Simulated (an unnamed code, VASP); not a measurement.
# PN: VASP beside the unnamed code

```
CELL_PARAMETERS angstrom
3.49503 0.00000 0.00446
0.00000 6.05725 0.00000
-2.28004 0.00000 3.84278
ATOMIC_POSITIONS crystal
P 0.86187 0.93700 0.66670
P 0.86187 0.56300 0.16670
P 0.13813 0.43700 0.83330
P 0.13813 0.06300 0.33330
N 0.88140 0.83430 0.03745
N 0.88140 0.66570 0.53745
N 0.11860 0.33430 0.46255
N 0.11860 0.16570 0.96255
```

Change from the starting cell: the structure that the rattled cell fell into.

Alike in both runs: functional PBE; k mesh 10 × 6 × 8; occupations gaussian, width 0.02 eV; no spin polarisation.

The unnamed code relaxed the structure, and its values are those at the end. VASP's run is a single point on that final structure, the one shown.

|  | VASP | unnamed code |
| --- | --- | --- |
| version | VASP 6.6.1 | unnamed code |
| potentials or method | VASP PAW PBE potentials, release 64 (P, N) | scalar-relativistic, plane waves, PAW |
| plane-wave cutoff (eV) | 520 | 420 |
| valence electrons in the cell | 40 | 40 |

VASP gave:

```
gap on the k mesh at the Fermi level (eV) : 1.03
least direct gap on the mesh (eV)         : 1.03
pressure (GPa)                            : -1.0
rms of the force components (eV/Å)        : 0.027
```

**Question.** Estimate the unnamed code's values.

**Answer.** gap on the k mesh at the Fermi level (eV): 1.04; least direct gap on the mesh (eV): 1.04; pressure (GPa): 0.0; rms of the force components (eV/Å): 0.002.

With one functional, cell and mesh, what is left measures potentials, basis and numerics.

Run times:

- unnamed code: 150 s of wall time on 1 thread of an Arm Neoverse V1, started by `dft run input.yaml --threads 1 --pin off --max-ram 2560MiB --backend cpu --events-out ev --progress --plain --runs-dir out`.

Each run was timed once on a shared host, so it is rough. The unnamed code's time covers its whole relaxation, of 6 steps. The unnamed code was a development build. These times show the scale of the cost.
